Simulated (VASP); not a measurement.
# CaH4 (I4/mmm) in VASP: a series of runs

CaH4 is run at these levels: r2SCAN, PBE; tasks: single point, relaxation of cell and atoms.

All numbers are computed with VASP 6.6.1; they aren't measurements. Logs are shortened: lines on timing, memory, paths and dates and some standing lists are left out, and cuts for length are marked.

**1. The cell of the first run**

Symmetry: I4/mmm, No. 139, tetragonal system. The conventional cell has a = 3.823 Å, b = 3.823 Å, c = 5.951 Å, α = 90.00°, β = 90.00°, γ = 90.00°. Ca (site symmetry 4/mmm) has 18 H at 2.42 to 2.73 Å within 3.2 Å. Within 1.0 Å of H (site symmetry 4mm) lie 1 H at 0.77 Å. H (site symmetry -4m2) has 14 H at 2.21 to 2.98 Å and 4 Ca at 2.42 Å within 3.0 Å.

**2. Single point, r2SCAN**

Contents of POSCAR:

```
CaH4
1.0
   -1.9112509037      1.9112509037      2.9753898473
    1.9112509037     -1.9112509037      2.9753898473
    1.9112509037      1.9112509037     -2.9753898473
Ca H
1 4
Direct
    0.0000000000      0.0000000000      0.0000000000
    0.4355516206      0.4355516206      0.0000000000
    0.5644483794      0.5644483794      0.0000000000
    0.2500000000      0.7500000000      0.5000000000
    0.7500000000      0.2500000000      0.5000000000
```

Contents of INCAR.step1:

```
PREC = Accurate
ENCUT = 550
ISMEAR = 0
SIGMA = 0.02
LREAL = False
LASPH = True
NELM = 120
NBANDS = 15
GGA = PE
ALGO = Normal
EDIFF = 1E-5
LWAVE = True
LCHARG = False
GGA_COMPAT = False
```

Contents of INCAR.step2:

```
PREC = Accurate
ENCUT = 550
EDIFF = 1E-6
ISMEAR = 0
SIGMA = 0.02
LREAL = False
LASPH = True
NELM = 120
ALGO = Normal
ISIF = 2
LWAVE = False
LCHARG = True
METAGGA = R2SCAN
LMIXTAU = True
LELF = True
LVHAR = True
NBANDS = 15
ISTART = 1
GGA_COMPAT = False
```

Contents of KPOINTS:

```
regular mesh
0
Gamma
  10 10 10
```

Potentials or basis: VASP PAW PBE potentials, release 64 (Ca_sv, H).

Started as:

```
> cat potpaw_PBE.64/Ca_sv/POTCAR potpaw_PBE.64/H/POTCAR > POTCAR
> cp INCAR.step1 INCAR
> mpirun -np 1 vasp_std > vasp.out
> cp INCAR.step2 INCAR
> mpirun -np 1 vasp_std > vasp.out
```

OUTCAR:

```text
PREC = Accurate
   ENCUT = 550
   EDIFF = 1E-6
   ISMEAR = 0
   LREAL = False
   LASPH = True
   NELM = 120
   ISIF = 2
   METAGGA = R2SCAN
   ISTART = 1

 ion  position               nearest neighbor table
   1  0.000  0.000  0.000-
   2  0.436  0.436  0.000-   3 0.77
   3  0.564  0.564  0.000-   2 0.77
   4  0.250  0.750  0.500-
   5  0.750  0.250  0.500-

  LATTYP: Found a body centered tetragonal cell.
 ALAT       =     3.8225018074
 C/A-ratio  =     1.5567761624

  Lattice vectors:

 A1 = (  -1.9112509037,   1.9112509037,   2.9753898473)
 A2 = (   1.9112509037,  -1.9112509037,   2.9753898473)
 A3 = (   1.9112509037,   1.9112509037,  -2.9753898473)

Analysis of symmetry for initial positions (statically):
=====================================================================
 Subroutine PRICEL returns:
 Original cell was already a primitive cell.

 Routine SETGRP: Setting up the symmetry group for a
 body centered tetragonal supercell.

 Subroutine GETGRP returns: Found 16 space group operations
 (whereof 16 operations were pure point group operations)
 out of a pool of 16 trial point group operations.

The static configuration has the point symmetry D_4h.

Analysis of symmetry for dynamics (positions and initial velocities):
=====================================================================
 Subroutine PRICEL returns:
 Original cell was already a primitive cell.

 Routine SETGRP: Setting up the symmetry group for a
 body centered tetragonal supercell.

 Subroutine GETGRP returns: Found 16 space group operations
 (whereof 16 operations were pure point group operations)
 out of a pool of 16 trial point group operations.

The dynamic configuration has the point symmetry D_4h.

 Subroutine INISYM returns: Found 16 space group operations
 (whereof 16 operations are pure point group operations),
 and found     1 'primitive' translations

----------------------------------------------------------------------------------------

                                     Primitive cell

  volume of cell :      43.4750

  direct lattice vectors                    reciprocal lattice vectors
    -1.911250904  1.911250904  2.975389847     0.000000000  0.261608771  0.168045206
     1.911250904 -1.911250904  2.975389847     0.261608771  0.000000000  0.168045206
     1.911250904  1.911250904 -2.975389847     0.261608771  0.261608771  0.000000000

[... 102 lines left out ...]
   EMIN   =  10.00;   EMAX   =-10.00  energy-range for DOS
   EFERMI =   0.00;   METHOD = LEGACY
   ISMEAR =     0;   SIGMA  =   0.02  broadening in eV -4-tet -1-fermi 0-gaus
   EFERMI_NEDOS =   21; number of points for ismear=-14 and -15
   IALGO  =     38    algorithm
   IMIX   =      4    mixing-type and parameters
     AMIX     =   0.40;   BMIX     =  1.00
     AMIX_MAG =   1.60;   BMIX_MAG =  1.00
  volume/ion in A,a.u.               =       8.69        58.68
  Fermi-wavevector in a.u.,A,eV,Ry     =   1.122116  2.120492 17.131698  1.259144
  Thomas-Fermi vector in A             =   2.258774
   LORBIT       =      0    0 simple, 1 ext, 2 COOP (PROOUT), +10 PAW based schemes
   METAGGA = R2SCAN    functional components
   LHFCALC =     F    Hartree Fock is set to
   AEXX    =    0.0000 exact exchange contribution
   IVDW    =     0    specifies the selected vdW correction
   LEPSILON=     F    determine dielectric tensor
   LRPA    =     F    only Hartree local field effects (RPA)
 non-spin polarized calculation
 Gauss-broadening in eV      SIGMA  =   0.02
  energy-cutoff  :      550.00
  volume of cell :       43.47
 maximum number of plane-waves:      1296
   NGX = 15   NGY = 15   NGZ = 15

 number of electron      14.0000004 magnetization

 Free energy of the ion-electron system (eV)
  ---------------------------------------------------
  ext. energy  EPLUGINS =         0.00000000
  ---------------------------------------------------
  free energy    TOTEN  =       -22.34472765 eV

  energy without entropy =      -22.34472765  energy(sigma->0) =      -22.34472765

 E-fermi :   2.2061     XC(G=0):  -9.5370

 val. band max:        2.0090662782   @ k =   0.0000   0.0000   0.0000
 cond. band min:       3.8247787596   @ k =   0.3000   0.3000   0.2000
 fundamental gap:      1.8157124814
 Fermi energy:         2.2060900146

 k-point     1 :       0.0000    0.0000    0.0000
  band No.  band energies     occupation
      1     -40.4105      2.00000
      2     -20.4757      2.00000
      3     -20.4757      2.00000
      4     -20.4700      2.00000
      5      -7.9892      2.00000
      6      -0.1890      2.00000
      7       2.0091      2.00000
      8       5.1066      0.00000
      9       5.4529      0.00000
     10       5.4529      0.00000
     11       6.5807      0.00000
     12       7.1572      0.00000
     13       7.9303      0.00000
     14      12.1713      0.00000
[... 401 lines left out ...]
      2     -20.6055      2.00000
      3     -20.5635      2.00000
      4     -20.5118      2.00000
      5      -6.4626      2.00000
      6      -1.5380      2.00000
      7      -0.9082      2.00000
      8       4.9707      0.00000
      9       6.0194      0.00000
     10       7.1906      0.00000
     11       7.4314      0.00000
     12       8.3225      0.00000
     13       9.1927      0.00000
     14       9.5787      0.00000
     15      12.5827      0.00000

 [... further k-points ...]

------------------------ aborting loop because EDIFF is reached ----------------------------------------

  FORCE on cell =-STRESS in cart. coord.  units (eV):
  Direction    XX          YY          ZZ          XY          YZ          ZX
  --------------------------------------------------------------------------------------
  -------------------------------------------------------------------------------------
  Total       -0.0750997     -0.0750997     -0.3701482      0.0000000      0.0000000      0.0000000
  in kB       -2.7676402     -2.7676402    -13.6410250      0.0000000      0.0000000      0.0000000
  external PRESSURE =      -6.3921018 kB  Pullay stress =       0.0000000 kB

 VOLUME and BASIS-vectors are now :
 -----------------------------------------------------------------------------
  energy-cutoff  :      550.00
  volume of cell :       43.47
      direct lattice vectors                 reciprocal lattice vectors
    -1.911250904  1.911250904  2.975389847     0.000000000  0.261608771  0.168045206
     1.911250904 -1.911250904  2.975389847     0.261608771  0.000000000  0.168045206
     1.911250904  1.911250904 -2.975389847     0.261608771  0.261608771  0.000000000

 POSITION                                       TOTAL-FORCE (eV/Angst)
 -----------------------------------------------------------------------------------
      0.00000      0.00000      0.00000         0.000000      0.000000      0.000000
      0.00000      0.00000      2.59187        -0.000000     -0.000000      0.345800
      0.00000      0.00000      3.35891         0.000000      0.000000     -0.345800
      1.91125      0.00000      1.48769         0.000000      0.000000      0.000000
      0.00000      1.91125      1.48769         0.000000      0.000000      0.000000
 -----------------------------------------------------------------------------------
    total drift:                                0.000000     -0.000000     -0.000000

  FREE ENERGIE OF THE ION-ELECTRON SYSTEM (eV)
  ---------------------------------------------------
  free  energy   TOTEN  =       -22.3447276549 eV

  energy  without entropy=      -22.3447276549  energy(sigma->0) =      -22.34472765
```

OSZICAR.step1:

```text
N       E                     dE             d eps       ncg     rms          rms(c)
DAV:   1     0.812649984373E+02    0.81265E+02   -0.69368E+03  3060   0.914E+02
DAV:   2    -0.144591033742E+02   -0.95724E+02   -0.92770E+02  3795   0.232E+02
DAV:   3    -0.172520334182E+02   -0.27929E+01   -0.27816E+01  4322   0.382E+01
DAV:   4    -0.173240437221E+02   -0.72010E-01   -0.71981E-01  3906   0.503E+00
DAV:   5    -0.173247950280E+02   -0.75131E-03   -0.75130E-03  4150   0.458E-01    0.666E+00
DAV:   6    -0.168071614207E+02    0.51763E+00   -0.22509E-01  3643   0.305E+00    0.361E+00
DAV:   7    -0.166288995642E+02    0.17826E+00   -0.37385E-01  3894   0.373E+00    0.464E-01
DAV:   8    -0.166339319017E+02   -0.50323E-02   -0.46117E-02  3490   0.155E+00    0.141E-01
DAV:   9    -0.166339487011E+02   -0.16799E-04   -0.14082E-03  3783   0.315E-01    0.780E-02
DAV:  10    -0.166341289635E+02   -0.18026E-03   -0.30906E-04  3621   0.108E-01    0.211E-02
DAV:  11    -0.166341452193E+02   -0.16256E-04   -0.40590E-05  3586   0.561E-02    0.108E-02
DAV:  12    -0.166341424280E+02    0.27913E-05   -0.53523E-06  2422   0.215E-02
   1 F= -.16634142E+02 E0= -.16634142E+02  d E =-.192561E-15
```

Wall time 2.7 min (1 thread of Intel Xeon (Emerald Rapids), shared host); peak memory 0.23 GiB.

Results:

```
Free energy            : -22.3447 eV
Pressure               : -0.6 GPa
Largest force          : 0.346 eV/Å
Band gap on the k mesh : 1.82 eV (least direct gap 3.10 eV)
```

Forces in eV/Å, atoms in the order of the input:
```
Ca   0.000  0.000  0.000
H    0.000  0.000  0.346
H    0.000  0.000 -0.346
H    0.000  0.000  0.000
H    0.000  0.000  0.000
```

Levels at points of the mesh, in eV from the valence-band top:
| k point | band 4 | band 5 | band 6 | band 7 | band 8 | band 9 | band 10 | band 11 |
| --- | --- | --- | --- | --- | --- | --- | --- | --- |
| (0.00, 0.00, 0.00) | -22.48 | -10.00 | -2.20 | 0.00 | 3.10 | 3.44 | 3.44 | 4.57 |
| (0.50, 0.00, 0.00) | -22.49 | -8.58 | -4.29 | -1.68 | 2.30 | 3.31 | 5.41 | 5.42 |
| (0.50, 0.50, 0.00) | -22.52 | -8.52 | -3.25 | -3.05 | 3.36 | 4.64 | 5.40 | 5.44 |
| (0.50, 0.50, 0.50) | -22.52 | -8.56 | -4.30 | -2.41 | 4.78 | 5.66 | 5.72 | 5.72 |

Caveat: the PAW data sets were made with another functional, which shifts forces and pressure a little. A k mesh can miss the band edges.

**3. Relaxation of cell and atoms, PBE**

This run uses another cell than the first one, of 8.66 Å³/atom.

Contents of INCAR:

```
PREC = Accurate ; ENCUT = 500
EDIFF = 1E-7 ; ISMEAR = 0
SIGMA = 0.1 ; LREAL = False
LASPH = True ; NELM = 120
ALGO = Normal ; ISIF = 3
LWAVE = False ; LCHARG = False
GGA = PE ; IBRION = 2
NSW = 90 ; EDIFFG = -0.04
GGA_COMPAT = False ; NELMIN = 4
```

Contents of KPOINTS:

```
regular mesh
0
Gamma
  6 6 6
```

Contents of POSCAR:

```
CaH4
1.0
   -1.9048586624      1.9048586624      2.9823249872
    1.9048586624     -1.9048586624      2.9823249872
    1.9048586624      1.9048586624     -2.9823249872
Ca H
1 4
Direct
    0.0000000000      0.0000000000      0.0000000000
    0.4357956700      0.4357956700      0.0000000000
    0.5642043300      0.5642043300      0.0000000000
    0.2500000000      0.7500000000      0.5000000000
    0.7500000000      0.2500000000      0.5000000000
```

Potentials or basis: VASP PAW PBE potentials, release 64 (Ca_sv, H).

Started as:

```
> cat potpaw_PBE.64/Ca_sv/POTCAR potpaw_PBE.64/H/POTCAR > POTCAR
> mpirun -np 1 vasp_std > vasp.out
```

It took 30 s on 1 thread of Intel Xeon 8481C, shared host; peak memory 0.18 GiB.

It converged, with:

- Free energy: -16.6305 eV
- Relaxed volume: 8.66 Å³/atom
- Relaxed cell: a = 4.019 Å, b = 4.019 Å, c = 4.019 Å, α = 123.40°, β = 123.40°, γ = 84.20°
- Space group after relaxing (to 0.1 Å): I4/mmm (No. 139)
- Energy gained by relaxing: 0.0 meV/atom
- Ionic steps: 3
- Pressure after relaxing: 0.0 GPa
- Largest force after relaxing: 0.014 eV/Å
- Band gap on the k mesh: 1.46 eV (least direct gap 2.53 eV)

Forces on the atoms (eV/Å):
```
Ca   0.000  0.000  0.000
H    0.000  0.000  0.014
H    0.000  0.000 -0.014
H    0.000  0.000  0.000
H    0.000  0.000  0.000
```

Stress tensor (GPa, compression positive):
```
 0.16  0.00  0.00
 0.00  0.16  0.00
 0.00  0.00 -0.27
```

Final structure:
```
CELL_PARAMETERS angstrom
-1.90532 1.90532 2.98190
1.90532 -1.90532 2.98190
1.90532 1.90532 -2.98190
ATOMIC_POSITIONS crystal
Ca 0.00000 0.00000 0.00000
H 0.43561 0.43561 0.00000
H 0.56439 0.56439 0.00000
H 0.25000 0.75000 0.50000
H 0.75000 0.25000 0.50000
```

Levels at points of the mesh, in eV from the valence-band top:
```tsv
k point	band 5	band 6	band 7	band 8	band 9	band 10
(0.00, 0.00, 0.00)	-9.79	-2.21	0.00	2.53	2.89	2.89
(0.50, 0.00, 0.00)	-8.35	-4.34	-1.67	1.76	2.75	4.79
(0.50, 0.50, 0.00)	-8.31	-3.24	-3.07	2.85	4.01	4.76
(0.50, 0.50, 0.50)	-8.36	-4.31	-2.44	4.16	5.04	5.10
```
